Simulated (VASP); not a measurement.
A run of VASP 6.6.1 is set up as follows.

The input INCAR:

```
SYSTEM = BeCd2S3
ALGO     = Normal         ! electronic algorithm
EDIFF    = 1E-6           ! SCF threshold, eV
ENCUT    = 600            ! plane-wave cutoff, eV
GGA      = PE             ! functional
GGA_COMPAT= .FALSE.      
ISIF     = 2              ! what is computed and relaxed
ISMEAR   = 0              ! smearing method
LASPH    = .TRUE.         ! aspherical terms in the spheres
LCHARG   = .FALSE.        ! write CHGCAR
LREAL    = .FALSE.        ! projectors in reciprocal space
LWAVE    = .FALSE.        ! write WAVECAR
NBANDS   = 31             ! bands
NELM     = 120            ! most SCF steps
PREC     = Accurate       ! precision mode
SIGMA    = 0.15           ! smearing width, eV
```

Contents of KPOINTS:

```
k-points
0
G
  3 3 2
  0 0 0
```

POSCAR

```
BeCd2S3
1.0
    5.2119774508      0.0000000037      0.0000000000
   -2.6059887286      4.5137048745      0.0000000000
    0.0000000000      0.0000000000      7.6978298391
Be Cd S
1 2 3
Direct
    0.0000000000      0.0000000000      0.0000000000
    0.0000000000      0.0000000000      0.6830264104
    0.0000000000      0.0000000000      0.3169735896
    0.5000000000      0.0000000000      0.0000000000
    0.0000000000      0.5000000000      0.0000000000
    0.5000000000      0.5000000000      0.0000000000
```

Potentials or basis: VASP PAW PBE potentials, release 64 (Be, Cd, S).

Command:

```bash
$ cat potpaw_PBE.64/Be/POTCAR potpaw_PBE.64/Cd/POTCAR potpaw_PBE.64/S/POTCAR > POTCAR
$ mpirun -np 1 vasp_std > vasp.out
```

**Question.** Estimate the band gap on the k mesh.

**Answer.** Zero (bands 22 and 23 overlap by 1.41 eV).

**Question.** Predict the pressure.

**Answer.** -0.1 GPa.

Stress tensor (GPa, compression positive):
```
-0.13  0.00  0.00
 0.00 -0.13  0.00
 0.00  0.00 -0.05
```

Caveat: the k points lie up to 0.46 Å⁻¹ apart, too coarse for converged energies and pressures of a metal.

Cost: the PBE single point behind this (6 atoms in its input) took 1.9 min of wall time on one MPI rank of Intel Xeon 8259CL. The host was shared with other jobs.
